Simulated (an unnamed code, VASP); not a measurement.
# Two plane-wave programs on TaN

```
CELL_PARAMETERS angstrom
2.91690 0.00000 0.00000
-1.45845 2.52611 0.00000
0.00000 0.00000 5.91423
ATOMIC_POSITIONS crystal
Ta 0.92878 0.96041 0.00000
Ta 0.07122 0.03959 0.50000
N 0.33333 0.66667 0.25000
N 0.66667 0.33333 0.75000
```

Change from the starting cell: mode 4 frozen in at -0.150 Å and mode 5 at -0.100 Å (largest displacements).

Alike in both runs: task single point; functional PBE; k mesh 15 × 15 × 8; occupations gaussian, width 0.15 eV; no spin polarisation.

```csv
,VASP,unnamed code
version,VASP 6.6.1,unnamed code
potentials or method,"VASP PAW PBE potentials, release 64 (Ta_pv, N)","scalar-relativistic, plane waves, PAW"
plane-wave cutoff (eV),520,520
valence electrons in the cell,32,36
```

```csv
,VASP,unnamed code,unnamed code less VASP
gap on the k mesh at the Fermi level (eV),none,none,-
pressure (GPa),5.6,4.8,-0.82
"traceless stress, the component that is largest in VASP (GPa)",2.78,2.67,-0.111
rms of the force components (eV/Å),0.923,0.917,-0.0057
```

Atom by atom the forces differ by 0.006 eV/Å (rms over components). A gap of «none» marks a metal or a gap that the smearing closes. The functional is the same, so the differences come from potentials, cutoffs and numerics. VASP's potentials hold 32 valence electrons a cell and the unnamed code's 36, so a difference there can come from the potentials and not from the codes.

Spin-orbit coupling is off throughout.

Run times:

|  | VASP | unnamed code |
| --- | --- | --- |
| wall time | not given | 51 s |
| run on | 1 core | 2 threads |
| processor | AMD EPYC 9R45 (Zen 5) | Arm Neoverse N1 |
| launch command | `mpirun -np 1 vasp_std > vasp.out` | `dft run input.yaml --threads 2 --pin off --max-ram 4096MiB --backend cpu --events-out ev --progress --plain --runs-dir out` |

Each run was timed once on a host shared with other jobs, which can slow it. A run may also have computed things that aren't shown. The unnamed code was a development build. These times show the scale of the cost.
